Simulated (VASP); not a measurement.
Here is a VASP 6.6.1 calculation.

INCAR

```
ALGO = Normal ; EDIFF = 1E-6
ENCUT = 500 ; GGA = PE
GGA_COMPAT = False ; ISIF = 2
ISMEAR = 0 ; LASPH = True
LCHARG = False ; LREAL = False
LWAVE = False ; NBANDS = 41
NELM = 120 ; PREC = Accurate
SIGMA = 0.2
```

Contents of KPOINTS:

```
k-points
0
Gamma
  3 3 3
```

POSCAR

```
SiSn2
1.0
    0.0000000000      4.3351430700      4.3351430700
    4.3351430700      0.0000000000      4.3351430700
    4.3351430700      4.3351430700      0.0000000000
Si Sn
2 4
Direct
    0.0000000000      0.0000000000      0.0000000000
    0.2500000000      0.2500000000      0.2500000000
    0.6250000000      0.6250000000      0.6250000000
    0.1250000000      0.6250000000      0.6250000000
    0.6250000000      0.6250000000      0.1250000000
    0.6250000000      0.1250000000      0.6250000000
```

Potentials or basis: VASP PAW PBE potentials, release 64 (Si, Sn_d).

The run is started by

```console
$ cat potpaw_PBE.64/Si/POTCAR potpaw_PBE.64/Sn_d/POTCAR > POTCAR
$ mpirun -np 1 vasp_std > vasp.out
```

Question: Predict the pressure.

Answer: -0.7 GPa.

Question: Estimate the band gap on the k mesh.

Answer: Zero (bands 32 and 33 overlap by 0.96 eV).

Caveat: the k points lie up to 0.42 Å⁻¹ apart, too coarse for converged energies and pressures of a metal; spin-orbit coupling is left out, which moves the levels of the heavy elements.

The PBE single point behind this (6 atoms in its input) took 29 s of wall time on one MPI rank of Intel Xeon 8481C. The host was shared with other jobs.
